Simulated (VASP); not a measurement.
Runs of VASP 6.6.1 on MgO. The structure is that of space group Fm-3m (No. 225), or close to it. The cells are those of the table. 

| level | cell | k mesh | cutoff (eV) | gap on the mesh (eV) | pressure (GPa) |
| --- | --- | --- | --- | --- | --- |
| PBE | a = 2.973 Å, angles 60.0°, 2 atoms | 10 × 10 × 10 | 600 | (b) | 4.6 |
| r2SCAN | a = 2.973 Å, angles 60.0°, 2 atoms | 10 × 10 × 10 | 660 | 5.66 | -1.4 |
| r2SCAN | a = 3.031 Å, angles 60.0°, 2 atoms | 8 × 8 × 8 | 660 | 5.09 | -10.0 |
| r2SCAN | a = 2.943 Å, angles 60.0°, 2 atoms | 8 × 8 × 8 | 660 | (a) | 3.9 |
| r2SCAN | a = 2.973 Å, angles 60.0°, 2 atoms | 8 × 8 × 8 | 660 | 5.66 | -1.4 |

Alike in all rows: task single point; potentials or basis VASP PAW PBE potentials, release 64 (Mg, O); no spin polarisation; smearing gaussian 0.01 eV.

Task: Fill in the values left out.

Result: (a) 5.98; (b) 4.78.

Caveats: the PAW data sets were made with another functional, which shifts forces and pressure a little (at least some runs); the cell stands under pressure (at least some runs); the cell stands under tension (at least some runs).

Wall times with 2 atoms in the input: PBE single point, 6.4 s; r2SCAN single point (4 runs), 30 to 43 s each. They ran on one MPI rank of Intel Xeon Platinum 8488C (Sapphire Rapids). Launch command: `mpirun -np 1 vasp_std > vasp.out`. This isn't a like-for-like benchmark. The hosts were shared, so the times are rough.
